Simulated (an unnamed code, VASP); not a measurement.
BaAl3 in VASP and in the unnamed code

```xyz
4
Lattice="4.3248 0.0000 0.0000 0.0000 4.3248 0.0000 0.0000 0.0000 4.3248" Properties=species:S:1:pos:R:3 pbc="T T T"
Ba    0.0000    0.0000    0.0000
Al    0.0000    2.1624    2.1624
Al    2.1624    0.0000    2.1624
Al    2.1624    2.1624    0.0000
```

Alike in both runs: task relaxation of cell and atoms; functional PBE; k mesh 4 × 4 × 4; occupations gaussian, width 0.1 eV; no spin polarisation.

|  | VASP | unnamed code |
| --- | --- | --- |
| version | VASP 6.6.1 | unnamed code |
| potentials or method | VASP PAW PBE potentials, release 64 (Ba_sv, Al), cutoff 600 eV | scalar-relativistic, plane waves, PAW |
| valence electrons in the cell | 19 | 19 |

```csv
,VASP,unnamed code,unnamed code less VASP
"gap on the k mesh at the Fermi level, each at its own relaxed structure (eV)",none,none,-
relaxed volume (Å³/atom),25.57,25.42,-0.154
relaxed length of the cell vector where the two differ most in proportion (Å),4.677,4.667,-0.0094
```

A gap of «none» marks a metal or a gap that the smearing closes.

The k mesh is coarse, so the values compare programs but aren't converged. Neither program's run includes spin-orbit coupling. Noted on VASP's run: the volume moved by over 15 %.

Time and hardware:

|  | VASP | unnamed code |
| --- | --- | --- |
| wall time | not given | 3.8 s |
| run on | 1 core | 1 thread |
| processor | Intel Xeon 8259CL | Intel Xeon 6975P-C (Granite Rapids) |
| launch command | `mpirun -np 1 vasp_std > vasp.out` | `dft run input.yaml --threads 1 --pin off --max-ram 2560MiB --backend cpu --events-out ev --progress --plain --runs-dir out` |

Each time is that of a single run on a shared host, so it is rough. The unnamed code's time covers its whole relaxation, of 5 steps. The unnamed code was a development build. These times show the scale of the cost.
